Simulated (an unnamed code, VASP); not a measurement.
# One calculation of SiC, two programs

```xyz
12
Lattice="3.0766 0.0000 0.0000 -1.5383 2.6644 0.0000 0.0000 0.0000 15.0981" Properties=species:S:1:pos:R:3 pbc="T T T"
Si    0.0000    1.7763   12.5765
Si    1.5383    0.8881    5.0275
Si    1.5383    0.8881   10.0629
Si    0.0000    1.7763    2.5138
Si    0.0000    0.0000    7.5450
Si    0.0000    0.0000   15.0940
C     0.0000    0.0000   13.2013
C     0.0000    0.0000    5.6522
C     0.0000    1.7763   10.6894
C     1.5383    0.8881    3.1404
C     1.5383    0.8881    8.1759
C     0.0000    1.7763    0.6269
```

Alike in both runs: task relaxation of cell and atoms; functional LDA; k mesh 12 × 12 × 2; occupations gaussian, width 0.02 eV; no spin polarisation.

|  | VASP | unnamed code |
| --- | --- | --- |
| version | VASP 6.6.1 | unnamed code |
| potentials or method | VASP PAW LDA potentials, release 64 (Si, C) | scalar-relativistic, plane waves, PAW |
| plane-wave cutoff (eV) | 600 | 600 |
| valence electrons in the cell | 48 | 48 |

|  | VASP | unnamed code | unnamed code less VASP |
| --- | --- | --- | --- |
| gap on the k mesh at the Fermi level, each at its own relaxed structure (eV) | 1.97 | 1.98 | +0.010 |
| relaxed volume (Å³/atom) | 10.15 | 10.14 | -0.010 |
| relaxed length of the cell vector where the two differ most in proportion (Å) | 15.016 | 15.011 | -0.0054 |

The unnamed code warns that its potentials were made for another functional, while VASP's fit it. LDA's correlation is that of Perdew and Zunger in VASP and of Perdew and Wang (1992) in the unnamed code.

Run times:

|  | VASP | unnamed code |
| --- | --- | --- |
| wall time | not given | 16 s |
| run on | 1 core | 8 threads |
| processor | Intel Xeon 6975P-C (Granite Rapids) | Intel Xeon Platinum 8488C (Sapphire Rapids) |
| launch command | `mpirun -np 1 vasp_std > vasp.out` | `dft run input.yaml --threads 8 --pin off --max-ram 22528MiB --backend cpu --events-out ev --progress --plain --runs-dir out` |

Each time is that of a single run on a host shared with other jobs, which can slow it. The unnamed code's time covers its whole relaxation, of 7 steps. The unnamed code was a development build.
